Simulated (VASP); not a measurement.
Ti:

```
CELL_PARAMETERS angstrom
2.68007 0.00000 0.00000
0.00000 2.68007 0.00000
0.00000 0.00000 2.64046
ATOMIC_POSITIONS crystal
Ti 0.00000 0.00000 0.00000
```

This isn't the form of Ti at room conditions, which is hcp.

This cell differs from its parent crystal: x and y stretched by +1.5 %, z held.

Base run:

- Program: VASP 6.6.1
- Functional: PBE
- Potentials or basis: VASP PAW PBE potentials, release 64 (Ti_sv)
- Cutoff: 520 eV
- k mesh: 15 × 15 × 15
- Occupations: fermi-dirac, width 0.05 eV
- Spin: no spin polarisation

Its results: band gap on the k mesh zero (bands 6 and 7 overlap by 1.82 eV); pressure -2.3 GPa.

Problem. The run is repeated on the same cell with these changes: further incar settings from ALGO = Normal; EDIFF = 1e-08; NBANDS = 12 to ALGO = Normal; EDIFF = 1e-07; NBANDS = 12; hubbard terms from none to Ti d U = 8.0 eV. What comes out?

Solution. Band gap on the k mesh zero (bands 6 and 7 overlap by 2.29 eV); pressure 17.7 GPa.

Caveats: the cell stands under pressure (at least some runs); U without spin polarisation on a metal has little footing (at least some runs); the U is typed as a test and isn't derived for this compound (at least some runs).

Time and hardware: of two timed runs behind this, the shorter took 72 s of wall time and the longer 3.2 min, on one MPI rank of Intel Xeon 8259CL. Of these: PBE+U single point, 3.2 min. Launch command: `mpirun -np 1 vasp_std > vasp.out`. The hosts were shared, so the times are rough.
